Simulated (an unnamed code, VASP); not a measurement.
One calculation of Bi2Te3, two programs

File INCAR:

```
  ALGO = Normal
  EDIFF = 1E-6
  ENCUT = 520
  GGA = PS
  ISIF = 2
  ISMEAR = -1
  LASPH = T
  LCHARG = T
  LELF = T
  LREAL = F
  LVHAR = T
  LWAVE = F
  NBANDS = 32
  NELM = 80
  PREC = Accurate
  SIGMA = 0.08
```

KPOINTS

```
k-points
0
Gamma
  7 7 7
```

POSCAR

```
Bi2Te3
1.0
    2.2218591383      1.2827909716     10.2994441566
   -2.2218591383      1.2827909716     10.2994441566
    0.0000000000     -2.5655819432     10.2994441566
Bi Te
2 3
Direct
    0.4000000000      0.4000000000      0.4000000000
    0.6000000000      0.6000000000      0.6000000000
    0.0000000000      0.0000000000      0.0000000000
    0.2095000000      0.2095000000      0.2095000000
    0.7905000000      0.7905000000      0.7905000000
```

Input for the unnamed code:

```yaml
crystal:
  lattice:
    - [2.2218591383, 1.2827909716, 10.2994441566]
    - [-2.2218591383, 1.2827909716, 10.2994441566]
    - [0.0, -2.5655819432, 10.2994441566]
  atoms:
    - { symbol: Bi, position: [0.4, 0.4, 0.4] }
    - { symbol: Bi, position: [0.6, 0.6, 0.6] }
    - { symbol: Te, position: [0.0, 0.0, 0.0] }
    - { symbol: Te, position: [0.2095, 0.2095, 0.2095] }
    - { symbol: Te, position: [0.7905, 0.7905, 0.7905] }
kpoints:
  mp_grid: { grid: [7, 7, 7] }
  band_path:
    path:
      - [0.0, 0.0, 0.0]
      - [0.5, 0.5, 0.5]
      - [0.822991609, 0.177008391, 0.5]
      - [0.5, -0.177008391, 0.177008391]
      - [0.5, 0.0, 0.0]
      - [0.0, 0.0, 0.0]
      - [0.3385041955, -0.3385041955, 0.0]
      - [0.6614958045, 0.0, 0.3385041955]
      - [0.5, 0.0, 0.5]
    npoints: 5
scf:
  occupations: { method: fermi_dirac, width: 0.08 }
hamiltonian:
  xc: pbesol
  pseudopotentials: { kind: all_electron, lapw: { basis_error: 0.001 } }
output:
  forces: true
  stress: true
  eigenvalues: true
```

Change from the starting cell: volume scaled by 1.04.

Alike in both runs: task single point; functional PBEsol; k mesh 7 × 7 × 7; occupations fermi-dirac, width 0.08 eV; no spin polarisation.

|  | VASP | unnamed code |
| --- | --- | --- |
| version | VASP 6.6.1 | unnamed code |
| potentials or method | VASP PAW PBE potentials, release 64 (Bi_d, Te), cutoff 520 eV | all-electron LAPW, scalar-relativistic |

|  | VASP | unnamed code | unnamed code less VASP |
| --- | --- | --- | --- |
| pressure (GPa) | -2.4 | -2.4 | +0.02 |
| traceless stress, the component that is largest in VASP (GPa) | -0.28 | -0.28 | -0.001 |
| rms of the force components (eV/Å) | 0.128 | 0.134 | +0.0056 |

VASP's potentials were made for PBE, not for PBEsol. Atom by atom the forces differ by 0.006 eV/Å (rms over components). The unnamed code ran all-electron here, and VASP with PAW potentials.

Spin-orbit coupling is off throughout.

Cost of the runs:

- unnamed code: 37 s of wall time on 2 threads of an Intel Xeon 6975P-C (Granite Rapids), started by `dft run input.yaml --threads 2 --pin off --max-ram 8192MiB --backend cpu --events-out ev --progress --plain --runs-dir out`.

Each time is that of a single run on a host shared with other jobs, which can slow it. A time includes anything else that the run computed. The unnamed code was a development build.
